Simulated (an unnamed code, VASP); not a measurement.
## One calculation of C21O, two programs

```
CELL_PARAMETERS angstrom
5.03042 0.00000 0.00000
0.00000 3.55705 0.00000
0.00000 0.00000 23.82514
ATOMIC_POSITIONS crystal
C 0.25000 0.00000 0.16789
C 0.75000 0.00000 0.16789
C 0.00000 0.25000 0.16789
C 0.50000 0.25000 0.16789
C 0.00000 0.50000 0.22067
C 0.50000 0.50000 0.22067
C 0.25000 0.75000 0.22067
C 0.75000 0.75000 0.22067
C 0.25000 0.00238 0.27332
C 0.75000 0.00238 0.27332
C 0.00000 0.24762 0.27332
C 0.50000 0.24762 0.27332
C 0.00000 0.50947 0.32757
C 0.50000 0.50947 0.32757
C 0.25000 0.74053 0.32757
C 0.75000 0.74053 0.32757
C 0.25000 0.02867 0.37251
C 0.75000 0.02867 0.37251
C 0.00000 0.22133 0.37251
C 0.50000 0.22133 0.37251
C 0.50000 0.02867 0.55509
O 0.50000 0.02867 0.50682
```

Alike in both runs: task single point; functional PBE; dispersion D3(BJ); k mesh 5 × 8 × 1; occupations gaussian, width 0.05 eV; no spin polarisation.

|  | VASP | unnamed code |
| --- | --- | --- |
| version | VASP 6.6.1 | unnamed code |
| potentials or method | VASP PAW PBE potentials, release 64 (C, O) | scalar-relativistic, plane waves, PAW |
| plane-wave cutoff (eV) | 520 | 420 |
| valence electrons in the cell | 90 | 90 |

```tsv
	VASP	unnamed code	unnamed code less VASP
gap on the k mesh at the Fermi level (eV)	none	none	-
rms of the force components (eV/Å)	1.138	1.167	+0.0288
work function, face that differs most (eV)	5.64	5.68	+0.041
```

A gap of «none» marks a metal or a gap that the smearing closes.

Noted on VASP's run: the standard files for N, O and F lose accuracy on very short bonds.

Run times:

|  | VASP | unnamed code |
| --- | --- | --- |
| wall time | not given | 26 s |
| run on | 1 core | 2 threads |
| processor | AMD EPYC 9R45 (Zen 5) | Arm Neoverse V2 |
| launch command | `mpirun -np 1 vasp_std > vasp.out` | `dft run input.yaml --threads 2 --pin off --max-ram 6144MiB --backend cpu --events-out ev --progress --plain --runs-dir out` |

Each run was timed once on a shared host, so it is rough. A run may also have computed things that aren't shown. The unnamed code was a development build. These times show the scale of the cost.
